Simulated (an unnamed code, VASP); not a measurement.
## ZrB in VASP and in the unnamed code

```
Zr B
1.0
     0.00000    2.38433    2.38433
     2.38433    0.00000    2.38433
     2.38433    2.38433    0.00000
Zr B
1 1
Direct
  0.00000 0.00000 0.00000
  0.50000 0.50000 0.50000
```

Alike in both runs: task single point; functional LDA; k mesh 16 × 16 × 16; occupations gaussian, width 0.1 eV; no spin polarisation.

|  | VASP | unnamed code |
| --- | --- | --- |
| version | VASP 6.6.1 | unnamed code |
| potentials or method | VASP PAW LDA potentials, release 64 (Zr_sv, B), cutoff 520 eV | scalar-relativistic, plane waves, PAW |
| valence electrons in the cell | 15 | 15 |

VASP gave:

- gap on the k mesh at the Fermi level (eV): none
- pressure (GPa): 7.8

**Question.** Estimate the unnamed code's values.

**Answer.** gap on the k mesh at the Fermi level (eV): none; pressure (GPa): 7.4.

LDA's correlation is that of Perdew and Zunger in VASP and of Perdew and Wang (1992) in the unnamed code. A gap of «none» marks a metal or a gap that the smearing closes.

Cost of the runs:

|  | VASP | unnamed code |
| --- | --- | --- |
| wall time | not given | 8.6 s |
| run on | 1 core | 1 thread |
| processor | Intel Xeon 6975P-C (Granite Rapids) | not recorded |
| launch command | `mpirun -np 1 vasp_std > vasp.out` | `dft run input.yaml --threads 1 --pin off --max-ram 1331MiB --backend cpu --events-out ev --progress --plain --runs-dir out` |

Each run was timed once on a shared host, so it is rough. A run may also have computed things that aren't shown. The unnamed code was a development build. These times show the scale of the cost.
